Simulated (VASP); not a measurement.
Input of a VASP 6.6.1 run:

File INCAR:

```
  PREC = Accurate
  ENCUT = 600
  EDIFF = 1E-6
  ISMEAR = 0
  SIGMA = 0.01
  LREAL = Auto
  LASPH = T
  NELM = 120
  ALGO = Normal
  ISIF = 2
  LWAVE = F
  LCHARG = T
  GGA = PE
  LELF = T
  LVHAR = T
  NBANDS = 86
  GGA_COMPAT = F
```

File KPOINTS:

```
Automatic mesh
0
Gamma
  1 1 1
  0.25 0.25 0.25
```

The input POSCAR:

```
SiC
1.0
   -4.3797238600      4.3797238600     -4.3797238600
    4.3797238600      4.3797238600      4.3797238600
    4.3797238600     -4.3797238600     -4.3797238600
Si C
16 16
Direct
    0.0000000000      0.0000000000      0.7500000000
    0.0000000000      0.2500000000      0.5000000000
    0.0000000000      0.5000000000      0.2500000000
    0.0000000000      0.7500000000      0.0000000000
    0.2500000000      0.0000000000      0.5000000000
    0.2500000000      0.2500000000      0.2500000000
    0.2500000000      0.5000000000      0.0000000000
    0.2500000000      0.7500000000      0.7500000000
    0.5000000000      0.0000000000      0.2500000000
    0.5000000000      0.2500000000      0.0000000000
    0.5000000000      0.5000000000      0.7500000000
    0.5000000000      0.7500000000      0.5000000000
    0.7500000000      0.0000000000      0.0000000000
    0.7500000000      0.2500000000      0.7500000000
    0.7500000000      0.5000000000      0.5000000000
    0.7500000000      0.7500000000      0.2500000000
    0.0000000000      0.0000000000      0.0000000000
    0.0000000000      0.2500000000      0.7500000000
    0.0000000000      0.5000000000      0.5000000000
    0.0000000000      0.7500000000      0.2500000000
    0.2500000000      0.0000000000      0.7500000000
    0.2500000000      0.2500000000      0.5000000000
    0.2500000000      0.5000000000      0.2500000000
    0.2500000000      0.7500000000      0.0000000000
    0.5000000000      0.0000000000      0.5000000000
    0.5000000000      0.2500000000      0.2500000000
    0.5000000000      0.5000000000      0.0000000000
    0.5000000000      0.7500000000      0.7500000000
    0.7500000000      0.0000000000      0.2500000000
    0.7500000000      0.2500000000      0.0000000000
    0.7500000000      0.5000000000      0.7500000000
    0.7500000000      0.7500000000      0.5000000000
```

Potentials or basis: VASP PAW PBE potentials, release 64 (Si, C).

The run is started by

```bash
$ cat potpaw_PBE.64/Si/POTCAR potpaw_PBE.64/C/POTCAR > POTCAR
$ mpirun -np 1 vasp_std > vasp.out
```

(1) What does it give for the band gap on the k mesh?

(2) Estimate the pressure.

Results:

(1) 4.28 eV.

(2) 0.3 GPa.

Caveat: the k points lie up to 1.01 Å⁻¹ apart; a shifted mesh leaves out Γ, where band edges can lie.

Timing: the PBE single point behind this (32 atoms in its input) took 2.5 min of wall time on one MPI rank of Intel Xeon 8481C. The host was shared with other jobs, which can slow a run.
